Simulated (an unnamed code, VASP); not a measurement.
KOs3 in VASP and in the unnamed code

Contents of INCAR:

```
SYSTEM = KOs3
ALGO     = Normal         ! electronic algorithm
EDIFF    = 1E-7           ! SCF threshold, eV
ENCUT    = 520            ! plane-wave cutoff, eV
GGA      = PE             ! functional
ISIF     = 2              ! what is computed and relaxed
ISMEAR   = 0              ! smearing method
LASPH    = .True.         ! aspherical terms in the spheres
LCHARG   = .False.        ! write CHGCAR
LREAL    = .False.        ! projectors in reciprocal space
LWAVE    = .False.        ! write WAVECAR
NBANDS   = 43             ! bands
NELM     = 80             ! most SCF steps
PREC     = Accurate       ! precision mode
SIGMA    = 0.1            ! smearing width, eV
```

KPOINTS

```
k-points
0
Gamma
  3 3 4
  0 0 0
```

File POSCAR:

```
KOs3
1.0
    6.0686906056      0.0000000000      0.0000000000
   -3.0343453028      5.2556402322      0.0000000000
    0.0000000000      0.0000000000      4.8710605633
K Os
2 6
Direct
    0.3333333333      0.6666666667      0.2500000000
    0.6666666667      0.3333333333      0.7500000000
    0.8330000000      0.6660000000      0.2500000000
    0.1670000000      0.8330000000      0.7500000000
    0.3340000000      0.1670000000      0.2500000000
    0.1670000000      0.3340000000      0.7500000000
    0.8330000000      0.1670000000      0.2500000000
    0.6660000000      0.8330000000      0.7500000000
```

Input for the unnamed code:

```yaml
crystal:
  lattice:
    - [6.0686906056, 0.0, 0.0]
    - [-3.0343453028, 5.2556402322, 0.0]
    - [0.0, 0.0, 4.8710605633]
  atoms:
    - { symbol: K, position: [0.3333333333, 0.6666666667, 0.25] }
    - { symbol: K, position: [0.6666666667, 0.3333333333, 0.75] }
    - { symbol: Os, position: [0.833, 0.666, 0.25] }
    - { symbol: Os, position: [0.167, 0.833, 0.75] }
    - { symbol: Os, position: [0.334, 0.167, 0.25] }
    - { symbol: Os, position: [0.167, 0.334, 0.75] }
    - { symbol: Os, position: [0.833, 0.167, 0.25] }
    - { symbol: Os, position: [0.666, 0.833, 0.75] }
basis:
  ecutwfc: 420
kpoints:
  mp_grid: { grid: [3, 3, 4] }
hamiltonian:
  xc: pbe
scf:
  occupations: { method: gaussian, width: 0.1 }
  lower_state_search: "off"
output:
  forces: true
  stress: true
  eigenvalues: true
```

Alike in both runs: task single point; functional PBE; k mesh 3 × 3 × 4; occupations gaussian, width 0.1 eV; no spin polarisation.

|  | VASP | unnamed code |
| --- | --- | --- |
| version | VASP 6.6.1 | unnamed code |
| potentials or method | VASP PAW PBE potentials, release 64 (K_sv, Os) | scalar-relativistic, plane waves, PAW |
| plane-wave cutoff (eV) | 520 | 420 |
| valence electrons in the cell | 66 | 114 |

```csv
,VASP,unnamed code,unnamed code less VASP
gap on the k mesh at the Fermi level (eV),none,none,-
pressure (GPa),-18.0,-18.1,-0.15
"traceless stress, the component that is largest in VASP (GPa)",-2.51,-2.48,+0.034
rms of the force components (eV/Å),0.404,0.397,-0.0071
```

Atom by atom the forces differ by 0.007 eV/Å (rms over components). A gap of «none» marks a metal or a gap that the smearing closes. VASP's potentials hold 66 valence electrons a cell and the unnamed code's 114, so a difference there can come from the potentials and not from the codes.

The k mesh is coarse, so the values compare programs but aren't converged. Spin-orbit coupling is off throughout.

Time and hardware:

|  | VASP | unnamed code |
| --- | --- | --- |
| wall time | not given | 2.8 s |
| run on | 1 core | 1 thread |
| processor | Intel Xeon 6975P-C (Granite Rapids) | Intel Xeon 6975P-C (Granite Rapids) |
| launch command | `mpirun -np 1 vasp_std > vasp.out` | `dft run input.yaml --threads 1 --pin off --max-ram 2560MiB --backend cpu --events-out ev --progress --plain --runs-dir out` |

Each run was timed once on a shared host, so it is rough. A time includes anything else that the run computed. The unnamed code was a development build.
